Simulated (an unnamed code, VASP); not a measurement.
**Co: VASP beside the unnamed code**

```
Co
1.0
     0.00000    3.58900    3.58900
     1.79450    0.00000    1.79450
     1.79450    1.79450    0.00000
Co
2
Direct
  0.00000 0.00000 0.00000
  0.50000 0.00000 0.00000
```

Alike in both runs: task single point; functional PBE; k mesh 6 × 12 × 12; occupations fermi-dirac, width 0.05 eV; collinear spin; Hubbard terms Co d U = 2.7 eV.

```csv
,VASP,unnamed code
version,VASP 6.6.1,unnamed code
potentials or method,"VASP PAW PBE potentials, release 64 (Co_sv)","PAW, plane waves, scalar-relativistic"
plane-wave cutoff (eV),690,420
valence electrons in the cell,34,34
```

|  | VASP | unnamed code | unnamed code less VASP |
| --- | --- | --- | --- |
| pressure (GPa) | -4.2 | -2.3 | +1.97 |
| net moment per atom (μB) | 1.82 | 1.75 | -0.063 |
| size of the moment on the site where the two differ most (μB) | 1.94 | 1.84 | -0.098 |

Site moments also hang on the region over which each program counts them. The programs project onto different local orbitals, so the same U acts differently, and such runs can settle in different states. The unnamed code's warnings: filled band counts differ across k points.
